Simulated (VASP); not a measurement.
A run of VASP 6.6.1 is set up as follows.

Contents of INCAR:

```
ALGO = Normal
EDIFF = 1E-6
ENCUT = 520
GGA = PE
ISIF = 2
ISMEAR = 0
ISPIN = 2
LASPH = True
LCHARG = False
LMAXMIX = 4
LORBIT = 11
LREAL = False
LWAVE = False
MAGMOM = 2 0 0 0 0 0 0 0 0 0
NBANDS = 46
NELM = 150
PREC = Accurate
SIGMA = 0.1
```

File KPOINTS:

```
k-points
0
Gamma
  4 4 4
```

Contents of POSCAR:

```
VInC4N4
1.0
    6.0637661636      0.0000000000      0.0000000000
    0.0000000000      6.0637661636      0.0000000000
    0.0000000000      0.0000000000      6.0637661636
V In C N
1 1 4 4
Direct
    0.0000000000      0.0000000000      0.0000000000
    0.5000000000      0.5000000000      0.5000000000
    0.1892633734      0.1892633734      0.1892633734
    0.1892633734      0.8107366266      0.8107366266
    0.8107366266      0.1892633734      0.8107366266
    0.8107366266      0.8107366266      0.1892633734
    0.3022413242      0.3022413242      0.3022413242
    0.3022413242      0.6977586758      0.6977586758
    0.6977586758      0.3022413242      0.6977586758
    0.6977586758      0.6977586758      0.3022413242
```

Potentials or basis: VASP PAW PBE potentials, release 64 (V_sv, In_d, C, N).

Run with:

```sh
$ cat potpaw_PBE.64/V_sv/POTCAR potpaw_PBE.64/In_d/POTCAR potpaw_PBE.64/C/POTCAR potpaw_PBE.64/N/POTCAR > POTCAR
$ mpirun -np 1 vasp_std > vasp.out
```

Task: Estimate the net moment.

Result: 0.00 μB per cell.

Task: Estimate the pressure.

Result: 0.4 GPa.

Task: What does it give for the largest force?

Result: 0.283 eV/Å.

Task: Predict the band gap on the k mesh.

Result: 0.27 eV (least direct gap 0.38 eV).

Forces on the atoms (eV/Å):
```
V    0.000  0.000  0.000
In   0.000  0.000  0.000
C   -0.154 -0.154 -0.154
C   -0.154  0.154  0.154
C    0.154 -0.154  0.154
C    0.154  0.154 -0.154
N    0.163  0.163  0.163
N    0.163 -0.163 -0.163
N   -0.163  0.163 -0.163
N   -0.163 -0.163  0.163
```

Caveat: the moments typed at the start vanished in this run; spin-orbit coupling is left out, which moves the levels of the heavy elements. A k mesh can miss the band edges.

Run time: the PBE single point behind this (10 atoms in its input) took 2.9 min of wall time on one MPI rank of AMD EPYC 9R45 (Zen 5). The host was shared with other jobs.
